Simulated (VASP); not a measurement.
# HfN (rocksalt type) (Fm-3m) in VASP: single point with PBE

Aim: the single point of HfN (rocksalt type) with PBE.

All numbers are computed with VASP 6.6.1; they aren't measurements. Logs are shortened: lines on timing, memory, paths and dates and some standing lists are left out, and cuts for length are marked.

## Step 1: The cell of the first run

The structure is cubic, space group Fm-3m (No. 225). The conventional cell has a = 4.455 Å, b = 4.455 Å, c = 4.455 Å, α = 90.00°, β = 90.00°, γ = 90.00°. Within 2.9 Å of Hf (site symmetry m-3m) lie 6 N at 2.23 Å. Within 2.9 Å of N (site symmetry m-3m) lie 6 Hf at 2.23 Å.

## Step 2: Single point, PBE (11.05 Å³/atom)

INCAR

```
SYSTEM = HfN
PREC = Accurate
ENCUT = 600
EDIFF = 1E-6
ISMEAR = -1
SIGMA = 0.1
LREAL = .FALSE.
LASPH = .TRUE.
NELM = 120
ALGO = Normal
ISIF = 2
LWAVE = .FALSE.
LCHARG = .FALSE.
GGA = PE
NBANDS = 14
GGA_COMPAT = .FALSE.
```

KPOINTS

```
Automatic mesh
0
G
  15 15 15
  0 0 0
```

POSCAR

```
HfN
1.0
    0.0000000000      2.2276672577      2.2276672577
    2.2276672577      0.0000000000      2.2276672577
    2.2276672577      2.2276672577      0.0000000000
Hf N
1 1
Direct
    0.0000000000      0.0000000000      0.0000000000
    0.5000000000      0.5000000000      0.5000000000
```

Potentials or basis: VASP PAW PBE potentials, release 64 (Hf_pv, N).

Started as:

```
$ cat potpaw_PBE.64/Hf_pv/POTCAR potpaw_PBE.64/N/POTCAR > POTCAR
$ mpirun -np 1 vasp_std > vasp.out
```

OUTCAR:

```text
SYSTEM = HfN
   PREC = Accurate
   ENCUT = 600
   EDIFF = 1E-6
   ISMEAR = -1
   LREAL = .FALSE.
   LASPH = .TRUE.
   NELM = 120
   ISIF = 2
   GGA = PE

 ion  position               nearest neighbor table
   1  0.000  0.000  0.000-   2 2.23   2 2.23   2 2.23   2 2.23   2 2.23   2 2.23
   2  0.500  0.500  0.500-   1 2.23   1 2.23   1 2.23   1 2.23   1 2.23   1 2.23

  LATTYP: Found a face centered cubic cell.
 ALAT       =     4.4553345154

  Lattice vectors:

 A1 = (   0.0000000000,   2.2276672577,   2.2276672577)
 A2 = (   2.2276672577,   0.0000000000,   2.2276672577)
 A3 = (   2.2276672577,   2.2276672577,   0.0000000000)

Analysis of symmetry for initial positions (statically):
=====================================================================
 Subroutine PRICEL returns:
 Original cell was already a primitive cell.

 Routine SETGRP: Setting up the symmetry group for a
 face centered cubic supercell.

 Subroutine GETGRP returns: Found 48 space group operations
 (whereof 48 operations were pure point group operations)
 out of a pool of 48 trial point group operations.

The static configuration has the point symmetry O_h .

Analysis of symmetry for dynamics (positions and initial velocities):
=====================================================================
 Subroutine PRICEL returns:
 Original cell was already a primitive cell.

 Routine SETGRP: Setting up the symmetry group for a
 face centered cubic supercell.

 Subroutine GETGRP returns: Found 48 space group operations
 (whereof 48 operations were pure point group operations)
 out of a pool of 48 trial point group operations.

The dynamic configuration has the point symmetry O_h .

 Subroutine INISYM returns: Found 48 space group operations
 (whereof 48 operations are pure point group operations),
 and found     1 'primitive' translations

----------------------------------------------------------------------------------------

                                     Primitive cell

  volume of cell :      22.1096

  direct lattice vectors                    reciprocal lattice vectors
     0.000000000  2.227667258  2.227667258    -0.224450038  0.224450038  0.224450038
     2.227667258  0.000000000  2.227667258     0.224450038 -0.224450038  0.224450038
     2.227667258  2.227667258  0.000000000     0.224450038  0.224450038 -0.224450038

  length of vectors
     3.150397248  3.150397248  3.150397248     0.388758869  0.388758869  0.388758869

  position of ions in fractional coordinates (direct lattice)
     0.000000000  0.000000000  0.000000000
     0.500000000  0.500000000  0.500000000

  ion indices of the primitive-cell ions
   primitive index   ion index
                 1           1
                 2           2

----------------------------------------------------------------------------------------

 KPOINTS: Automatic mesh

Automatic generation of k-mesh.
 Grid dimensions read from file:
 generate k-points for:   15   15   15

 Generating k-lattice:

  Cartesian coordinates                     Fractional coordinates (reciprocal lattice)
    -0.014963336  0.014963336  0.014963336     0.066666667  0.000000000  0.000000000
     0.014963336 -0.014963336  0.014963336     0.000000000  0.066666667  0.000000000
     0.014963336  0.014963336 -0.014963336     0.000000000  0.000000000  0.066666667

  Length of vectors
     0.025917258  0.025917258  0.025917258

  Shift w.r.t. Gamma in fractional coordinates (k-lattice)
     0.000000000  0.000000000  0.000000000

 Subroutine IBZKPT returns following result:
 ===========================================

 Found    120 irreducible k-points:

 Following reciprocal coordinates:
            Coordinates               Weight
  0.000000  0.000000  0.000000      1.000000
  0.066667  0.000000  0.000000      8.000000
  0.133333  0.000000  0.000000      8.000000
  0.200000  0.000000  0.000000      8.000000
  0.266667  0.000000  0.000000      8.000000
  0.333333  0.000000  0.000000      8.000000
[... 16 lines left out ...]
  0.133333  0.133333  0.000000      6.000000
  0.200000  0.133333  0.000000     24.000000
 [... further k-points ...]
   k-points           NKPTS =    120   k-points in BZ     NKDIM =    120   number of bands    NBANDS=     14
   number of dos      NEDOS =    301   number of ions     NIONS =      2
   total plane-waves  NPLWV =  21952
   dimension x,y,z NGX =    28 NGY =   28 NGZ =   28
   dimension x,y,z NGXF=    56 NGYF=   56 NGZF=   56
   ions per type =               1   1
   NGX,Y,Z   is equivalent  to a cutoff of  14.78, 14.78, 14.78 a.u.
   NGXF,Y,Z  is equivalent  to a cutoff of  29.55, 29.55, 29.55 a.u.
 SYSTEM =  HfN
   PREC   = accura    normal or accurate (medium, high low for compatibility)
   ISTART =      0    job   : 0-new  1-cont  2-samecut
   ICHARG =      2    charge: 1-file 2-atom 10-const
   ISPIN  =      1    spin polarized calculation?
   LNONCOLLINEAR =      F non collinear calculations
   LSORBIT =      F    spin-orbit coupling
   LASPH  =      T    aspherical Exc in radial PAW
   ENCUT  =  600.0 eV  44.10 Ry    6.64 a.u.   6.29  6.29  6.29*2*pi/ulx,y,z
   NELM   =    120;   NELMIN=  2; NELMDL= -5     # of ELM steps
   EDIFF  = 0.1E-05   stopping-criterion for ELM
   LREAL  =      F    real-space projection
   EDIFFG = 0.1E-04   stopping-criterion for IOM
   NSW    =      0    number of steps for IOM
   IBRION =     -1    ionic relax: 0-MD 1-quasi-New 2-CG
   NFREE  =      0    steps in history (QN), initial steepest desc. (CG)
   ISIF   =      2    stress and relaxation
   ISYM   =      2    0-nonsym 1-usesym 2-fastsym
   POTIM  = 0.5000    time-step for ionic-motion
   TEBEG  =    0.0;   TEEND  =   0.0 temperature during run
   PSTRESS=    0.0 pullay stress
   NELECT =      15.0000    total number of electrons
   NUPDOWN=      -1.0000    fix difference up-down
   EMIN   =  10.00;   EMAX   =-10.00  energy-range for DOS
   EFERMI =   0.00;   METHOD = LEGACY
   ISMEAR =    -1;   SIGMA  =   0.10  broadening in eV -4-tet -1-fermi 0-gaus
   EFERMI_NEDOS =   21; number of points for ismear=-14 and -15
   IALGO  =     38    algorithm
   IMIX   =      4    mixing-type and parameters
     AMIX     =   0.40;   BMIX     =  1.00
     AMIX_MAG =   1.60;   BMIX_MAG =  1.00
  volume/ion in A,a.u.               =      11.05        74.60
  Fermi-wavevector in a.u.,A,eV,Ry     =   1.438506  2.718382 28.154519  2.069299
  Thomas-Fermi vector in A             =   2.557465
   LORBIT       =      0    0 simple, 1 ext, 2 COOP (PROOUT), +10 PAW based schemes
   GGA     = PE    functional components
   LHFCALC =     F    Hartree Fock is set to
   AEXX    =    0.0000 exact exchange contribution
   IVDW    =     0    specifies the selected vdW correction
   LEPSILON=     F    determine dielectric tensor
   LRPA    =     F    only Hartree local field effects (RPA)
 non-spin polarized calculation
  energy-cutoff  :      600.00
  volume of cell :       22.11
 maximum number of plane-waves:       751
 NGX is ok and might be reduce to    28

 number of electron      15.0000000 magnetization

 Free energy of the ion-electron system (eV)
  ---------------------------------------------------
  ext. energy  EPLUGINS =         0.00000000
  ---------------------------------------------------
  free energy    TOTEN  =       -21.71112798 eV

  energy without entropy =      -21.69206755  energy(sigma->0) =      -21.70159776

 E-fermi :   8.7687     XC(G=0): -12.9543

 val. band max:        8.7594346550   @ k =   0.2667   0.0667   0.0000
 cond. band min:       8.8087606265   @ k =  -0.1333   0.0667   0.0000
 fundamental gap:      0.0493259715
 Fermi energy:         8.7686639730

 k-point     1 :       0.0000    0.0000    0.0000
  band No.  band energies     occupation
      1     -22.2206      2.00000
      2     -22.2206      2.00000
      3     -22.2206      2.00000
      4      -8.9980      2.00000
      5       5.6846      2.00000
      6       5.6846      2.00000
      7       5.6846      2.00000
      8       8.3931      1.95431
      9       8.3931      1.95431
     10       8.3931      1.95431
     11      10.8364      0.00000
     12      10.8364      0.00000
     13      10.9708      0.00000
     14      18.4304      0.00000

 k-point     2 :       0.0667    0.0000    0.0000
  band No.  band energies     occupation
      1     -22.2748      2.00000
      2     -22.2249      2.00000
      3     -22.2249      2.00000
      4      -8.8850      2.00000
      5       5.2207      2.00000
      6       5.4033      2.00000
      7       5.4033      2.00000
      8       8.5272      1.83584
      9       8.5538      1.79104
     10       8.5538      1.79104
     11      11.2024      0.00000
     12      11.2024      0.00000
     13      11.2960      0.00000
     14      18.7988      0.00000

 k-point     3 :       0.1333    0.0000    0.0000
  band No.  band energies     occupation
      1     -22.4246      2.00000
      2     -22.2370      2.00000
      3     -22.2370      2.00000
      4      -8.5633      2.00000
      5       4.2003      2.00000
      6       4.7710      2.00000
      7       4.7710      2.00000
      8       8.7575      1.05569
      9       8.9724      0.23060
     10       8.9724      0.23060
     11      12.1130      0.00000
     12      12.1384      0.00000
     13      12.1384      0.00000
     14      19.8131      0.00000
[... 324 lines left out ...]
 k-point    23 :       0.1333    0.1333    0.0000
  band No.  band energies     occupation
      1     -22.4125      2.00000
      2     -22.2804      2.00000
      3     -22.2804      2.00000
      4      -8.4645      2.00000
      5       3.3806      2.00000
      6       5.1560      2.00000
      7       5.1560      2.00000
      8       7.5102      1.99999
      9       9.8624      0.00004
     10       9.8624      0.00004
     11      11.1466      0.00000
     12      11.3380      0.00000
     13      14.1055      0.00000
     14      20.2347      0.00000

 k-point    24 :       0.2000    0.1333    0.0000
  band No.  band energies     occupation
      1     -22.5476      2.00000
      2     -22.3093      2.00000
      3     -22.2980      2.00000
      4      -8.1621      2.00000
      5       2.6875      2.00000
      6       4.7153      2.00000
      7       4.8449      2.00000
      8       7.4082      2.00000
      9      10.4246      0.00000
     10      10.4621      0.00000
     11      11.6699      0.00000
     12      11.8552      0.00000
     13      15.2379      0.00000
     14      21.1772      0.00000

 [... further k-points ...]
[... 5 lines left out ...]
  --------------------------------------------------------------------------------------
  -------------------------------------------------------------------------------------
  Total        2.2038986      2.2038986      2.2038986      0.0000000     -0.0000000     -0.0000000
  in kB      159.7059959    159.7059959    159.7059959      0.0000000     -0.0000000     -0.0000000
  external PRESSURE =     159.7059959 kB  Pullay stress =       0.0000000 kB

 VOLUME and BASIS-vectors are now :
 -----------------------------------------------------------------------------
  energy-cutoff  :      600.00
  volume of cell :       22.11
      direct lattice vectors                 reciprocal lattice vectors
     0.000000000  2.227667258  2.227667258    -0.224450038  0.224450038  0.224450038
     2.227667258  0.000000000  2.227667258     0.224450038 -0.224450038  0.224450038
     2.227667258  2.227667258  0.000000000     0.224450038  0.224450038 -0.224450038

 POSITION                                       TOTAL-FORCE (eV/Angst)
 -----------------------------------------------------------------------------------
      0.00000      0.00000      0.00000        -0.000000      0.000000     -0.000000
      2.22767      2.22767      2.22767         0.000000      0.000000      0.000000
 -----------------------------------------------------------------------------------
    total drift:                                0.000000      0.000000      0.000000

  FREE ENERGIE OF THE ION-ELECTRON SYSTEM (eV)
  ---------------------------------------------------
  free  energy   TOTEN  =       -21.7111279784 eV

  energy  without entropy=      -21.6920675502  energy(sigma->0) =      -21.70159776
```

It took 34 s on 1 thread of Intel Xeon (Emerald Rapids), shared host; peak memory 0.19 GiB.

What came out:

```
Free energy            : -21.7111 eV
Pressure               : 16.0 GPa
Band gap on the k mesh : zero (an odd number of electrons rules out a gap without spin polarisation)
```

Levels at points of the mesh, in eV from the Fermi level:
| k point | band 4 | band 5 | band 6 | band 7 | band 8 | band 9 | band 10 | band 11 | band 12 | band 13 |
| --- | --- | --- | --- | --- | --- | --- | --- | --- | --- | --- |
| (0.00, 0.00, 0.00) | -17.77 | -3.08 | -3.08 | -3.08 | -0.38 | -0.38 | -0.38 | 2.07 | 2.07 | 2.20 |

Caveat: the cell stands under pressure; spin-orbit coupling is left out, which moves the levels of the heavy elements; an odd number of electrons without spin polarisation forces a metal; a magnetic or distorted state may lie lower.

The gap in the log of VASP goes by the Fermi energy; the results here count the filled bands.